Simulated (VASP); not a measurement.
Here is a VASP 6.6.1 calculation.

INCAR

```
PREC     = Accurate       # precision mode
ENCUT    = 520            # plane-wave cutoff, eV
EDIFF    = 1E-7           # SCF threshold, eV
ISMEAR   = 0              # smearing method
SIGMA    = 0.01           # smearing width, eV
LREAL    = False          # projectors in reciprocal space
LASPH    = True           # aspherical terms in the spheres
NELM     = 60             # most SCF steps
ALGO     = Normal         # electronic algorithm
ISIF     = 2              # what is computed and relaxed
LWAVE    = False          # write WAVECAR
LCHARG   = False          # write CHGCAR
GGA      = PS             # functional
NBANDS   = 29             # bands
```

KPOINTS

```
regular mesh
0
Gamma
  10 10 10
```

Contents of POSCAR:

```
Al2Ru
1.0
    0.0000000000      3.9876480407      4.3850793490
    2.3505690918      0.0000000000      4.3850793490
    2.3505690918      3.9381741029     -0.0544047871
Al Ru
4 2
Direct
    0.0767209289      0.4227579608      0.0786217378
    0.4203356472      0.0792002013      0.4188896705
    0.1732790711      0.8272420392      0.1713782622
    0.8296643528      0.1707997987      0.8311103295
    0.7500473790      0.7502158612      0.7494456543
    0.4999526210      0.4997841388      0.5005543457
```

Potentials or basis: VASP PAW PBE potentials, release 64 (Al, Ru_pv).

Run with:

```sh
$ cat potpaw_PBE.64/Al/POTCAR potpaw_PBE.64/Ru_pv/POTCAR > POTCAR
$ mpirun -np 1 vasp_std > vasp.out
```

(1) Predict the pressure.

Answers

(1) 0.0 GPa.

Caveat: the cell differs from its parent crystal (shear of c along a, cell held: -2.0 %, then relaxed in part); the PAW data sets were made with another functional, which shifts forces and pressure a little.

Time and hardware: the PBEsol single point behind this (6 atoms in its input) needed 15 min of wall time on one MPI rank of Intel Xeon 6975P-C (Granite Rapids). The host was shared with other jobs, which can slow a run.
